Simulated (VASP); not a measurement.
A run of VASP 6.6.1 is set up as follows.

INCAR

```
ALGO     = Normal         # electronic algorithm
EDIFF    = 1E-6           # SCF threshold, eV
EDIFFG   = -0.04          # ionic threshold
ENCUT    = 600            # plane-wave cutoff, eV
GGA      = PE             # functional
IBRION   = 2              # ionic algorithm
ISIF     = 3              # what is computed and relaxed
ISMEAR   = 0              # smearing method
LASPH    = T              # aspherical terms in the spheres
LCHARG   = F              # write CHGCAR
LREAL    = F              # projectors in reciprocal space
LWAVE    = F              # write WAVECAR
NELM     = 80             # most SCF steps
NSW      = 90             # ionic steps
PREC     = Accurate       # precision mode
SIGMA    = 0.1            # smearing width, eV
```

Contents of KPOINTS:

```
k-points
0
Gamma
  3 3 4
```

File POSCAR:

```
Al2GaP3
1.0
    6.4456619300      0.0000000000      0.0000000000
   -3.2228309700      5.5821069800      0.0000000000
    0.0000000000      0.0000000000      6.1082388900
Al Ga P
4 2 6
Direct
    0.0000000000      0.0000000000      0.0000690000
    0.6666666700      0.6666666700      0.5000690000
    0.3333333300      0.0000000000      0.5000690000
    0.0000000000      0.3333333300      0.5000690000
    0.3333333300      0.6666666700      0.0000690000
    0.6666666700      0.3333333300      0.0000690000
    0.3333333300      0.6666666700      0.3749310100
    0.0000000000      0.0000000000      0.3749310100
    0.6666666700      0.3333333300      0.3749310100
    0.6666666700      0.6666666700      0.8749310100
    0.3333333300      0.0000000000      0.8749310100
    0.0000000000      0.3333333300      0.8749310100
```

Potentials or basis: VASP PAW PBE potentials, release 64 (Al, Ga_d, P).

The run is started by

```console
$ cat potpaw_PBE.64/Al/POTCAR potpaw_PBE.64/Ga_d/POTCAR potpaw_PBE.64/P/POTCAR > POTCAR
$ mpirun -np 1 vasp_std > vasp.out
```

Q: Predict the relaxed cell.

A: a = 6.724 Å, b = 6.724 Å, c = 6.382 Å, α = 90.00°, β = 90.00°, γ = 120.00°.

Q: Predict the space group after relaxing (to 0.1 Å).

A: P31m (No. 157).

Q: What does it give for the relaxed volume?

A: 20.82 Å³/atom.

Q: What does it give for the band gap on the k mesh?

A: 1.71 eV (least direct gap 1.85 eV).

Forces in eV/Å, atoms in the order of the input:
```
Al   0.000  0.000  0.014
Al   0.001  0.002 -0.010
Al  -0.003  0.000 -0.010
Al   0.001 -0.002 -0.010
Ga   0.000  0.000  0.019
Ga   0.000  0.000  0.019
P    0.000  0.000  0.026
P    0.000  0.000 -0.007
P    0.000  0.000  0.026
P    0.010  0.017 -0.022
P   -0.019  0.000 -0.022
P    0.010 -0.017 -0.022
```

A k mesh can miss the band edges.

The PBE cell relaxation behind this (12 atoms in its input) took 7.1 min on one MPI rank of AMD EPYC 7R13 (Zen 3). The host was shared with other jobs, which can slow a run.
